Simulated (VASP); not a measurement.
The system is Ti.

```
Ti
1.0
     2.95000    0.00000    0.00000
    -1.47500    2.55477    0.00000
     0.00000    0.00000    4.68000
Ti
2
Cartesian
  0.0000 1.7032 1.1700
  1.4750 0.8516 3.5100
```

- Program: VASP 6.6.1
- Task: relaxation of cell and atoms
- Functional: PBEsol
- Potentials or basis: VASP PAW PBE potentials, release 64 (Ti_sv)
- Cutoff: 500 eV
- k mesh: 9 × 9 × 5
- Occupations: fermi-dirac, width 0.02 eV
- Spin: no spin polarisation

At the start: pressure -6.1 GPa; volume 17.64 Å³/atom.

Problem. Where does the relaxation end?

Solution. Over 3 steps the energy falls by 19.4 meV/atom and the volume is 16.67 Å³/atom (-5.5 %); space group P6_3/mmc (No. 194, to 0.1 Å) before and after.

The path:
```tsv
step	energy change (eV)	largest force (eV/Å)	pressure (GPa)	volume (Å³)
1	0.0000	0.0000	-6.14	35.27
2	-0.0151	0.0000	5.56	31.93
3	-0.0388	0.0000	-0.04	33.35
```

Final structure:
```cif
data_structure
_symmetry_space_group_name_H-M 'P 1'
_symmetry_Int_Tables_number 1
_cell_length_a 2.8979
_cell_length_b 2.8979
_cell_length_c 4.5849
_cell_angle_alpha 90.000
_cell_angle_beta 90.000
_cell_angle_gamma 120.000
_cell_volume 33.35
loop_
_atom_site_label
_atom_site_type_symbol
_atom_site_fract_x
_atom_site_fract_y
_atom_site_fract_z
_atom_site_occupancy
Ti1 Ti 0.33333 0.66667 0.25000 1
Ti2 Ti 0.66667 0.33333 0.75000 1
```

Caveat: the PAW data sets were made with another functional, which shifts forces and pressure a little.

Cost: the PBEsol cell relaxation behind this (2 atoms in its input) took 84 s of wall time on one MPI rank of Intel Xeon 8481C. Launch command: `mpirun -np 1 vasp_std > vasp.out`. The host was shared with other jobs, which can slow a run.
